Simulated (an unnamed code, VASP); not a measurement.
One calculation of C, two programs

```
CELL_PARAMETERS angstrom
0.00000 1.78337 1.78337
1.78337 0.00000 1.78337
1.78337 1.78337 0.00000
ATOMIC_POSITIONS crystal
C 0.00000 0.00000 0.00000
C 0.25000 0.25000 0.25000
```

Alike in both runs: task single point; functional PBEsol; k mesh 22 × 22 × 22; occupations gaussian, width 0.05 eV; no spin polarisation.

```csv
,VASP,unnamed code
version,VASP 6.6.1,unnamed code
potentials or method,"VASP PAW PBE potentials, release 64 (C_h)","scalar-relativistic, plane waves, PAW"
plane-wave cutoff (eV),1300,420
valence electrons in the cell,8,8
```

The unnamed code gave:

- gap on the k mesh at the Fermi level (eV): 4.01
- least direct gap on the mesh (eV): 5.54
- pressure (GPa): -4.8

Task: Estimate VASP's values.

Result: gap on the k mesh at the Fermi level (eV): 4.01; least direct gap on the mesh (eV): 5.54; pressure (GPa): -4.7.

VASP's potentials were made for PBE, not for PBEsol. The functional is the same, so the differences come from potentials, cutoffs and numerics.

Run times:

- unnamed code: 2 s of wall time on 1 thread of an Intel Xeon Platinum 8559C (Emerald Rapids), started by `dft run input.yaml --threads 1 --pin off --max-ram 2560MiB --backend cpu --events-out ev --progress --plain --runs-dir out`.

Each run was timed once on a shared host, so it is rough. A run may also have computed things that aren't shown. The unnamed code was a development build. These times show the scale of the cost.
